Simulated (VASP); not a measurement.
Here is a VASP 6.6.1 calculation.

INCAR

```
PREC = Accurate
ENCUT = 400
EDIFF = 1E-6
ISMEAR = 0
SIGMA = 0.04
LREAL = F
LASPH = T
NELM = 120
ALGO = Normal
ISIF = 2
LWAVE = F
LCHARG = F
LDIPOL = T
IDIPOL = 3
DIPOL = 0.5 0.5 0.375
GGA = PS
IVDW = 12
NBANDS = 20
GGA_COMPAT = F
NELMDL = -8
```

Contents of KPOINTS:

```
regular mesh
0
Gamma
  12 12 1
```

File POSCAR:

```
WS2
1.0
    3.1525916667      0.0000000000      0.0000000000
   -1.5762958334      2.7302244712      0.0000000000
    0.0000000000      0.0000000000     24.5400000000
S W
2 1
Direct
    0.6666666667      0.3333333333      0.3114505002
    0.6666666667      0.3333333333      0.4385720462
    0.3333333333      0.6666666667      0.3751030251
```

Potentials or basis: VASP PAW PBE potentials, release 64 (S, W_sv).

Launch:

```console
$ cat potpaw_PBE.64/S/POTCAR potpaw_PBE.64/W_sv/POTCAR > POTCAR
$ mpirun -np 1 vasp_std > vasp.out
```

What does it give for the largest force?

0.103 eV/Å.

What does it give for the dispersion energy per atom?

-0.248 eV.

Forces on the atoms (eV/Å):
```
S    0.000  0.000 -0.027
S    0.000  0.000  0.103
W    0.000  0.000 -0.076
```

Caveat: the PAW data sets were made with another functional, which shifts forces and pressure a little.

Timing: the PBEsol+D3(BJ) single point behind this (3 atoms in its input) took 3.1 min on one MPI rank of Intel Xeon (Emerald Rapids). The host was shared with other jobs, which can slow a run.
